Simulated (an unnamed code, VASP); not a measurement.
**LaNb4O: VASP beside the unnamed code**

Contents of INCAR:

```
ALGO = Normal ; EDIFF = 1E-6
EDIFFG = -0.04 ; ENCUT = 600
GGA = PE ; IBRION = 2
ISIF = 3 ; ISMEAR = 0
LASPH = True ; LCHARG = False
LREAL = False ; LWAVE = False
NELM = 100 ; NSW = 90
PREC = Accurate ; SIGMA = 0.1
```

KPOINTS

```
k-points
0
Gamma
  4 4 4
```

File POSCAR:

```
LaNb4O
1.0
    0.0000000000      3.6117135200      3.6117135200
    3.6117135200      0.0000000000      3.6117135200
    3.6117135200      3.6117135200      0.0000000000
La Nb O
1 4 1
Direct
    0.7500000000      0.7500000000      0.7500000000
    0.3748620500      0.3748620500      0.8754138400
    0.8754138400      0.3748620500      0.3748620500
    0.3748620500      0.3748620500      0.3748620500
    0.3748620500      0.8754138400      0.3748620500
    0.0000000000      0.0000000000      0.0000000000
```

Input for the unnamed code:

```yaml
crystal:
  lattice:
    - [0.0, 3.61171352, 3.61171352]
    - [3.61171352, 0.0, 3.61171352]
    - [3.61171352, 3.61171352, 0.0]
  atoms:
    - { symbol: La, position: [0.75, 0.75, 0.75] }
    - { symbol: Nb, position: [0.37486205, 0.37486205, 0.87541384] }
    - { symbol: Nb, position: [0.87541384, 0.37486205, 0.37486205] }
    - { symbol: Nb, position: [0.37486205, 0.37486205, 0.37486205] }
    - { symbol: Nb, position: [0.37486205, 0.87541384, 0.37486205] }
    - { symbol: O, position: [0.0, 0.0, 0.0] }
basis:
  ecutwfc: 420
kpoints:
  mp_grid: { grid: [4, 4, 4] }
hamiltonian:
  xc: pbe
scf:
  occupations: { method: gaussian, width: 0.1 }
  lower_state_search: "off"
output:
  forces: true
  stress: true
  eigenvalues: true
relax:
  adjacent_minimum: "off"
  f_tol: 0.04
  max_steps: 70
  cell: { stress_tol: 0.4 }
```

Change from the starting cell: species swapped into the TmInCu4 type (F-43m, No. 216).

Alike in both runs: task relaxation of cell and atoms; functional PBE; k mesh 4 × 4 × 4; occupations gaussian, width 0.1 eV; no spin polarisation.

```csv
,VASP,unnamed code
version,VASP 6.6.1,unnamed code
potentials or method,"VASP PAW PBE potentials, release 64 (La, Nb_sv, O), cutoff 600 eV","scalar-relativistic, plane waves, PAW"
valence electrons in the cell,69,69
```

|  | VASP | unnamed code | unnamed code less VASP |
| --- | --- | --- | --- |
| gap on the k mesh at the Fermi level, each at its own relaxed structure (eV) | none | none | - |
| relaxed volume (Å³/atom) | 20.89 | 20.91 | +0.024 |
| relaxed cell length with the largest relative difference (Å) | 5.617 | 5.619 | +0.0022 |

A gap of «none» marks a metal or a gap that the smearing closes.

The k mesh is coarse, so the values compare programs but aren't converged. Neither program's run includes spin-orbit coupling. Noted on VASP's run: the volume moved by over 15 %.

How long it took:

|  | VASP | unnamed code |
| --- | --- | --- |
| wall time | not given | 29 s |
| run on | 1 core | 1 thread |
| processor | Intel Xeon 6975P-C (Granite Rapids) | Arm Neoverse V2 |
| launch command | `mpirun -np 1 vasp_std > vasp.out` | `dft run input.yaml --threads 1 --pin off --max-ram 2560MiB --backend cpu --events-out ev --progress --plain --runs-dir out` |

Each time is that of a single run on a shared host, so it is rough. The unnamed code's time covers its whole relaxation, of 9 steps. The unnamed code was a development build. These times show the scale of the cost.
